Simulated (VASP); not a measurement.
A run of VASP 6.6.1:

INCAR

```
SYSTEM = Hf6InO16
PREC = Accurate
ENCUT = 520
EDIFF = 1E-6
ISMEAR = -1
SIGMA = 0.01
LREAL = .FALSE.
LASPH = .TRUE.
NELM = 200
ALGO = Normal
ISIF = 2
LWAVE = .FALSE.
LCHARG = .FALSE.
ISPIN = 2
MAGMOM = 0 0 0 0 0 0 0 0.02 0 0.01 0 0.13 0.04 0.03 0.02 0.06 0.13 0.28 0.14 0.01 0.15 0.02 0.03
LORBIT = 11
NUPDOWN = 1.0
LMAXMIX = 4
GGA = PE
NELECT = 173.0
NBANDS = 106
GGA_COMPAT = .FALSE.
```

File KPOINTS:

```
Automatic mesh
0
G
  1 1 1
  0 0 0
```

Contents of POSCAR:

```
Hf6InO16
1.0
    0.0000000000      5.0697034800      5.1017273300
    5.2943205200      0.0000000000      5.1017273300
    5.2943205200      5.0697034800      0.0000000000
Hf In O
6 1 16
Direct
    0.2479208367      0.0364542202     -0.0008334075
    0.7839313494      0.9943210763      0.4683438626
    0.2148371762      0.0555000862      0.4700156980
    0.7260821627      0.5357112621      0.0152398919
    0.2298843175      0.5020068163      0.4651442998
    0.7786671667      0.9887789190      0.9522746989
    0.3631826745      0.5226865043      0.8944583345
   -0.0164576710      0.2685258269      0.1223401949
    0.5131753447      0.8611070398      0.5466199710
    0.3413675700      0.3759763340      0.7348602649
    0.9204393267      0.9269943737      0.1751742574
    0.1650192957      0.3895297456      0.3066177555
    0.6108535734      0.9111897460      0.8235346564
    0.3697939336      0.6778600577      0.1022993573
    0.8626939212      0.1393300345      0.5949126290
    0.1548839327      0.8467846532      0.3988176815
    0.6750087394      0.3238000307      0.9326852869
    0.4232650727      0.0710171257      0.1363074962
    0.9051500496      0.6035052551      0.6717972080
    0.1784831810      0.1608050420      0.7112388743
    0.7307963666      0.6753168057      0.1813676324
    0.0977264044      0.7967808291      0.8185879359
    0.5613668691      0.2933248300      0.3563572184
```

Potentials or basis: VASP PAW PBE potentials, release 64 (Hf_pv, In_d, O).

The run is started by

```bash
$ cat potpaw_PBE.64/Hf_pv/POTCAR potpaw_PBE.64/In_d/POTCAR potpaw_PBE.64/O/POTCAR > POTCAR
$ mpirun -np 1 vasp_gam > vasp.out
```

Hardware: 1 thread of Intel Xeon 8259CL, with other jobs on the host.

Q: How long does it take, and how much memory?

A: Wall time 5.8 min on 1 thread of Intel Xeon 8259CL, with other jobs on the host, peak memory 0.54 GiB. Counts: scf iterations 22, k points 1.
